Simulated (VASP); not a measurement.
# Mg2Zn3O (P4/nmm) in VASP: relaxation of cell and atoms with PBE

Aim: the relaxation of cell and atoms of Mg2Zn3O with PBE.

Program: VASP 6.6.1. These are calculated values, not measurements. Logs are shortened: lines on timing, memory, paths and dates and some standing lists are left out, and cuts for length are marked.

**1. The cell of the first run**

The structure is tetragonal, space group P4/nmm (No. 129). Conventional cell: a = 3.050 Å, b = 3.050 Å, c = 17.800 Å, α = 90.00°, β = 90.00°, γ = 90.00°. Within 2.8 Å of Mg (site symmetry 4mm) lie 1 O at 2.08 Å and 4 Zn at 2.71 Å. Within 2.8 Å of Mg (site symmetry 4mm) lie 5 O at 2.14 to 2.16 Å. Within 3.8 Å of Zn (site symmetry 4mm) lie 5 Mg at 2.71 to 3.72 Å and 9 Zn at 2.71 to 3.29 Å. Zn (site symmetry 4mm) has 13 Zn at 2.71 to 3.29 Å and 1 Mg at 3.28 Å within 3.6 Å. Zn (site symmetry 4mm) has 14 Zn at 2.71 to 3.29 Å within 3.6 Å. O (site symmetry 4mm) has 6 Mg at 2.08 to 2.16 Å within 2.8 Å.

**2. Relaxation of cell and atoms, PBE**

The input, INCAR:

```
PREC     = Accurate       # precision mode
ENCUT    = 600            # plane-wave cutoff, eV
EDIFF    = 1E-7           # SCF threshold, eV
ISMEAR   = 0              # smearing method
SIGMA    = 0.2            # smearing width, eV
LREAL    = F              # projectors in reciprocal space
LASPH    = T              # aspherical terms in the spheres
NELM     = 100            # most SCF steps
ALGO     = Normal         # electronic algorithm
ISIF     = 3              # what is computed and relaxed
LWAVE    = F              # write WAVECAR
LCHARG   = F              # write CHGCAR
GGA      = PE             # functional
IBRION   = 2              # ionic algorithm
NSW      = 36             # ionic steps
EDIFFG   = -0.08          # ionic threshold
```

The input, KPOINTS:

```
Automatic mesh
0
Gamma
  5 5 1
```

The input, POSCAR:

```
Mg2Zn3O
1.0
    3.0500000000      0.0000000000      0.0000000000
    0.0000000000      3.0500000000      0.0000000000
    0.0000000000      0.0000000000     17.8000000000
Mg Zn O
4 6 2
Direct
    0.5000000000      0.0000000000      0.8230000000
    0.5000000000      0.0000000000      0.0600000000
    0.0000000000      0.5000000000      0.1770000000
    0.0000000000      0.5000000000      0.9400000000
    0.0000000000      0.5000000000      0.7310000000
    0.5000000000      0.0000000000      0.2690000000
    0.0000000000      0.5000000000      0.3610000000
    0.5000000000      0.0000000000      0.6390000000
    0.0000000000      0.5000000000      0.5460000000
    0.5000000000      0.0000000000      0.4540000000
    0.5000000000      0.0000000000      0.9400000000
    0.0000000000      0.5000000000      0.0600000000
```

Potentials or basis: VASP PAW PBE potentials, release 64 (Mg, Zn, O).

Launch:

```
$ cat potpaw_PBE.64/Mg/POTCAR potpaw_PBE.64/Zn/POTCAR potpaw_PBE.64/O/POTCAR > POTCAR
$ mpirun -np 1 vasp_std > vasp.out
```

OUTCAR:

```text
PREC = Accurate
   ENCUT = 600
   EDIFF = 1E-7
   ISMEAR = 0
   LREAL = F
   LASPH = T
   NELM = 100
   ISIF = 3
   GGA = PE
   IBRION = 2
   NSW = 36
   EDIFFG = -0.08

 ion  position               nearest neighbor table
   1  0.500  0.000  0.823-  11 2.08   5 2.71   5 2.71   5 2.71   5 2.71   4 3.00   4 3.00   4 3.00
                             4 3.00   8 3.28
   2  0.500  0.000  0.060-  11 2.14  12 2.16  12 2.16  12 2.16  12 2.16   3 3.00   3 3.00   3 3.00
                             3 3.00   4 3.04   4 3.04   4 3.04   4 3.04
   3  0.000  0.500  0.177-  12 2.08   6 2.71   6 2.71   6 2.71   6 2.71   2 3.00   2 3.00   2 3.00
                             2 3.00   7 3.28
   4  0.000  0.500  0.940-  12 2.14  11 2.16  11 2.16  11 2.16  11 2.16   1 3.00   1 3.00   1 3.00
                             1 3.00   2 3.04   2 3.04   2 3.04   2 3.04
   5  0.000  0.500  0.731-   1 2.71   8 2.71   1 2.71   8 2.71   1 2.71   8 2.71   1 2.71   8 2.71

   6  0.500  0.000  0.269-   3 2.71   7 2.71   3 2.71   7 2.71   3 2.71   7 2.71   3 2.71   7 2.71

   7  0.000  0.500  0.361-   6 2.71   6 2.71   6 2.71   6 2.71  10 2.72  10 2.72  10 2.72  10 2.72
                             3 3.28
   8  0.500  0.000  0.639-   5 2.71   5 2.71   5 2.71   5 2.71   9 2.72   9 2.72   9 2.72   9 2.72
                             1 3.28
   9  0.000  0.500  0.546-  10 2.71  10 2.71  10 2.71  10 2.71   8 2.72   8 2.72   8 2.72   8 2.72

  10  0.500  0.000  0.454-   9 2.71   9 2.71   9 2.71   9 2.71   7 2.72   7 2.72   7 2.72   7 2.72

  11  0.500  0.000  0.940-   1 2.08   2 2.14   4 2.16   4 2.16   4 2.16   4 2.16
  12  0.000  0.500  0.060-   3 2.08   4 2.14   2 2.16   2 2.16   2 2.16   2 2.16

  LATTYP: Found a simple tetragonal cell.
 ALAT       =     3.0500000000
 C/A-ratio  =     5.8360655738

  Lattice vectors:

 A1 = (   3.0500000000,   0.0000000000,   0.0000000000)
 A2 = (   0.0000000000,   3.0500000000,   0.0000000000)
 A3 = (   0.0000000000,   0.0000000000,  17.8000000000)

Analysis of symmetry for initial positions (statically):
=====================================================================
 Subroutine PRICEL returns:
 Original cell was already a primitive cell.

 Routine SETGRP: Setting up the symmetry group for a
 simple tetragonal supercell.

 Subroutine GETGRP returns: Found 16 space group operations
 (whereof  8 operations were pure point group operations)
 out of a pool of 16 trial point group operations.

The static configuration has the point symmetry D_2d.
 The point group associated with its full space group is D_4h.

Analysis of symmetry for dynamics (positions and initial velocities):
=====================================================================
 Subroutine PRICEL returns:
 Original cell was already a primitive cell.

 Routine SETGRP: Setting up the symmetry group for a
 simple tetragonal supercell.

 Subroutine GETGRP returns: Found 16 space group operations
 (whereof  8 operations were pure point group operations)
 out of a pool of 16 trial point group operations.

The dynamic configuration has the point symmetry D_2d.
 The point group associated with its full space group is D_4h.

 Subroutine INISYM returns: Found 16 space group operations
 (whereof  8 operations are pure point group operations),
 and found     1 'primitive' translations

----------------------------------------------------------------------------------------

                                     Primitive cell

  volume of cell :     165.5845

  direct lattice vectors                    reciprocal lattice vectors
     3.050000000  0.000000000  0.000000000     0.327868852  0.000000000  0.000000000
     0.000000000  3.050000000  0.000000000     0.000000000  0.327868852  0.000000000
     0.000000000  0.000000000 17.800000000     0.000000000  0.000000000  0.056179775

  length of vectors
     3.050000000  3.050000000 17.800000000     0.327868852  0.327868852  0.056179775

  position of ions in fractional coordinates (direct lattice)
     0.500000000  0.000000000  0.823000000
     0.500000000  0.000000000  0.060000000
     0.000000000  0.500000000  0.177000000
     0.000000000  0.500000000  0.940000000
     0.000000000  0.500000000  0.731000000
     0.500000000  0.000000000  0.269000000
     0.000000000  0.500000000  0.361000000
     0.500000000  0.000000000  0.639000000
     0.000000000  0.500000000  0.546000000
     0.500000000  0.000000000  0.454000000
     0.500000000  0.000000000  0.940000000
     0.000000000  0.500000000  0.060000000

  ion indices of the primitive-cell ions
   primitive index   ion index
                 1           1
                 2           2
                 3           3
                 4           4
                 5           5
                 6           6
                 7           7
                 8           8
                 9           9
                10          10
                11          11
                12          12

----------------------------------------------------------------------------------------

 KPOINTS: Automatic mesh

Automatic generation of k-mesh.
 Grid dimensions read from file:
 generate k-points for:    5    5    1

 Generating k-lattice:

  Cartesian coordinates                     Fractional coordinates (reciprocal lattice)
     0.065573770  0.000000000  0.000000000     0.200000000  0.000000000  0.000000000
     0.000000000  0.065573770  0.000000000     0.000000000  0.200000000  0.000000000
     0.000000000  0.000000000  0.056179775     0.000000000  0.000000000  1.000000000

  Length of vectors
     0.065573770  0.065573770  0.056179775

  Shift w.r.t. Gamma in fractional coordinates (k-lattice)
     0.000000000  0.000000000  0.000000000

 Subroutine IBZKPT returns following result:
 ===========================================

 Found      6 irreducible k-points:

 Following reciprocal coordinates:
            Coordinates               Weight
  0.000000  0.000000  0.000000      1.000000
  0.200000  0.000000  0.000000      4.000000
  0.400000  0.000000  0.000000      4.000000
  0.200000  0.200000  0.000000      4.000000
  0.400000  0.200000  0.000000      8.000000
  0.400000  0.400000  0.000000      4.000000
   k-points           NKPTS =      6   k-points in BZ     NKDIM =      6   number of bands    NBANDS=     55
   number of dos      NEDOS =    301   number of ions     NIONS =     12
   total plane-waves  NPLWV =  82944
   dimension x,y,z NGX =    24 NGY =   24 NGZ =  144
   dimension x,y,z NGXF=    48 NGYF=   48 NGZF=  288
   ions per type =               4   6   2
   NGX,Y,Z   is equivalent  to a cutoff of  13.08, 13.08, 13.45 a.u.
   NGXF,Y,Z  is equivalent  to a cutoff of  26.16, 26.16, 26.90 a.u.
 SYSTEM =  unknown system
   PREC   = accura    normal or accurate (medium, high low for compatibility)
   ISTART =      0    job   : 0-new  1-cont  2-samecut
   ICHARG =      2    charge: 1-file 2-atom 10-const
   ISPIN  =      1    spin polarized calculation?
   LNONCOLLINEAR =      F non collinear calculations
   LSORBIT =      F    spin-orbit coupling
   LASPH  =      T    aspherical Exc in radial PAW
   ENCUT  =  600.0 eV  44.10 Ry    6.64 a.u.   6.09  6.09 35.55*2*pi/ulx,y,z
   NELM   =    100;   NELMIN=  2; NELMDL= -5     # of ELM steps
   EDIFF  = 0.1E-06   stopping-criterion for ELM
   LREAL  =      F    real-space projection
   EDIFFG = -.8E-01   stopping-criterion for IOM
   NSW    =     36    number of steps for IOM
   IBRION =      2    ionic relax: 0-MD 1-quasi-New 2-CG
   NFREE  =      1    steps in history (QN), initial steepest desc. (CG)
   ISIF   =      3    stress and relaxation
   ISYM   =      2    0-nonsym 1-usesym 2-fastsym
   POTIM  = 0.5000    time-step for ionic-motion
   TEBEG  =    0.0;   TEEND  =   0.0 temperature during run
   PSTRESS=    0.0 pullay stress
   NELECT =      92.0000    total number of electrons
   NUPDOWN=      -1.0000    fix difference up-down
   EMIN   =  10.00;   EMAX   =-10.00  energy-range for DOS
   EFERMI =   0.00;   METHOD = LEGACY
   ISMEAR =     0;   SIGMA  =   0.20  broadening in eV -4-tet -1-fermi 0-gaus
   EFERMI_NEDOS =   21; number of points for ismear=-14 and -15
   IALGO  =     38    algorithm
   IMIX   =      4    mixing-type and parameters
     AMIX     =   0.40;   BMIX     =  1.00
     AMIX_MAG =   1.60;   BMIX_MAG =  1.00
  volume/ion in A,a.u.               =      13.80        93.12
  Fermi-wavevector in a.u.,A,eV,Ry     =   1.345853  2.543293 24.644500  1.811320
  Thomas-Fermi vector in A             =   2.473732
   LORBIT       =      0    0 simple, 1 ext, 2 COOP (PROOUT), +10 PAW based schemes
   GGA     = PE    functional components
   LHFCALC =     F    Hartree Fock is set to
   AEXX    =    0.0000 exact exchange contribution
   IVDW    =     0    specifies the selected vdW correction
   LEPSILON=     F    determine dielectric tensor
   LRPA    =     F    only Hartree local field effects (RPA)
 conjugate gradient relaxation of ions
 non-spin polarized calculation
 Gauss-broadening in eV      SIGMA  =   0.20
  energy-cutoff  :      600.00
  volume of cell :      165.58
 maximum number of plane-waves:      5570
   NGX = 13   NGY = 13   NGZ = 71

--------------------------------------- Ionic step        1  -------------------------------------------

 number of electron      92.0000019 magnetization

 Free energy of the ion-electron system (eV)
  ---------------------------------------------------
  ext. energy  EPLUGINS =         0.00000000
  ---------------------------------------------------
  free energy    TOTEN  =       -32.07404483 eV

  energy without entropy =      -31.99691894  energy(sigma->0) =      -32.03548189

------------------------ aborting loop because EDIFF is reached ----------------------------------------

  FORCE on cell =-STRESS in cart. coord.  units (eV):
  Direction    XX          YY          ZZ          XY          YZ          ZX
  --------------------------------------------------------------------------------------
  -------------------------------------------------------------------------------------
  Total        2.8573923      2.8573923      5.4785803      0.0000000      0.0000000      0.0000000
  in kB       27.6478124     27.6478124     53.0101376      0.0000000      0.0000000      0.0000000
  external PRESSURE =      36.1019208 kB  Pullay stress =       0.0000000 kB
[... 119 lines left out ...]
  FREE ENERGIE OF THE ION-ELECTRON SYSTEM (eV)
  ---------------------------------------------------
  free  energy   TOTEN  =       -32.2058822686 eV

  energy  without entropy=      -32.1300439941  energy(sigma->0) =      -32.16796313

[... ionic steps 4 to 10 ...]

--------------------------------------- Ionic step       11  -------------------------------------------

 number of electron      92.0000089 magnetization

------------------------ aborting loop because EDIFF is reached ----------------------------------------

  FORCE on cell =-STRESS in cart. coord.  units (eV):
  Direction    XX          YY          ZZ          XY          YZ          ZX
  --------------------------------------------------------------------------------------
  -------------------------------------------------------------------------------------
  Total       -0.6880475     -0.6880475     -0.2634555      0.0000000      0.0000000      0.0000000
  in kB       -6.3017170     -6.3017170     -2.4129468      0.0000000      0.0000000      0.0000000
  external PRESSURE =      -5.0054603 kB  Pullay stress =       0.0000000 kB
[... 77 lines left out ...]
  energy  without entropy=      -32.3683602145  energy(sigma->0) =      -32.39294168

--------------------------------------- Ionic step       13  -------------------------------------------

 number of electron      92.0000066 magnetization

 Free energy of the ion-electron system (eV)
  ---------------------------------------------------
  ext. energy  EPLUGINS =         0.00000000
  ---------------------------------------------------
  free energy    TOTEN  =       -32.41936509 eV

  energy without entropy =      -32.36991498  energy(sigma->0) =      -32.39464004

 E-fermi :   3.8854     XC(G=0): -10.7063

 val. band max:        3.8057116038   @ k =   0.4000   0.0000   0.0000
 cond. band min:       4.1137765788   @ k =   0.0000   0.0000   0.0000
 fundamental gap:      0.3080649750
 Fermi energy:         3.8853678293

 k-point     1 :       0.0000    0.0000    0.0000
  band No.  band energies     occupation
      1     -16.4629      2.00000
      2     -15.7267      2.00000
      3      -5.9862      2.00000
      4      -5.5434      2.00000
      5      -4.5726      2.00000
      6      -4.2703      2.00000
[... 376 lines left out ...]
  FREE ENERGIE OF THE ION-ELECTRON SYSTEM (eV)
  ---------------------------------------------------
  free  energy   TOTEN  =       -32.4193650924 eV

  energy  without entropy=      -32.3699149824  energy(sigma->0) =      -32.39464004

 reached required accuracy - stopping structural energy minimisation
```

Wall time 14 min (1 thread of Intel Xeon Platinum 8488C (Sapphire Rapids), shared host); peak memory 0.31 GiB.

What came out:

| Item | Value |
| --- | --- |
| Free energy | -32.4194 eV |
| Relaxed volume | 14.45 Å³/atom |
| Relaxed cell | a = 2.986 Å, b = 2.986 Å, c = 19.451 Å, α = 90.00°, β = 90.00°, γ = 90.00° |
| Space group after relaxing (to 0.1 Å) | P4/nmm (No. 129) |
| Energy gained by relaxing | 28.8 meV/atom |
| Ionic steps | 13 |
| Pressure after relaxing | 0.2 GPa |
| Largest force after relaxing | 0.064 eV/Å |
| Band gap on the k mesh | zero (bands 46 and 47 overlap by 1.86 eV) |

Forces on the atoms (eV/Å):
```
Mg   0.000  0.000  0.015
Mg   0.000  0.000 -0.009
Mg   0.000  0.000 -0.015
Mg   0.000  0.000  0.009
Zn   0.000  0.000  0.033
Zn   0.000  0.000 -0.033
Zn   0.000  0.000  0.064
Zn   0.000  0.000 -0.064
Zn   0.000  0.000 -0.005
Zn   0.000  0.000  0.005
O    0.000  0.000 -0.049
O    0.000  0.000  0.049
```

The path:
```
step  energy change (eV)  largest force (eV/Å)  pressure (GPa)  volume (Å³)
   1              0.0000                0.4300            3.61       165.58
   2             -0.1283                0.3325           -0.05       173.14
   3             -0.1318                0.3502           -0.77       174.78
   4             -0.1727                0.2219           -0.64       174.58
   5             -0.2580                0.3518           -0.20       173.89
   6             -0.0630                1.6705            2.44       172.11
   7             -0.2632                0.5869            0.10       173.64
   8             -0.2897                0.5577            0.16       173.59
   9             -0.3130                0.4976            0.44       173.43
  10             -0.3278                0.3338            0.10       173.94
  11             -0.3399                0.1023           -0.50       174.93
  12             -0.3435                0.0848           -0.24       174.22
  13             -0.3453                0.0640            0.16       173.40
```

Final structure:
```xyz
12
Lattice="2.9858 0.0000 0.0000 0.0000 2.9858 0.0000 0.0000 0.0000 19.4511" Properties=species:S:1:pos:R:3 pbc="T T T"
Mg    1.4929    0.0000   16.0021
Mg    1.4929    0.0000    1.0758
Mg    0.0000    1.4929    3.4490
Mg    0.0000    1.4929   18.3753
Zn    0.0000    1.4929   14.1033
Zn    1.4929    0.0000    5.3478
Zn    0.0000    1.4929    6.9863
Zn    1.4929    0.0000   12.4648
Zn    0.0000    1.4929   10.6242
Zn    1.4929    0.0000    8.8269
O     1.4929    0.0000   18.3751
O     0.0000    1.4929    1.0760
```

Caveat: the k points lie up to 0.42 Å⁻¹ apart in the final cell, too coarse for converged energies and pressures of a metal; the relaxation stopped at a loose force limit of 0.08 eV/Å, so its end isn't a converged minimum.

The gap in the log of VASP goes by the Fermi energy; the results here count the filled bands.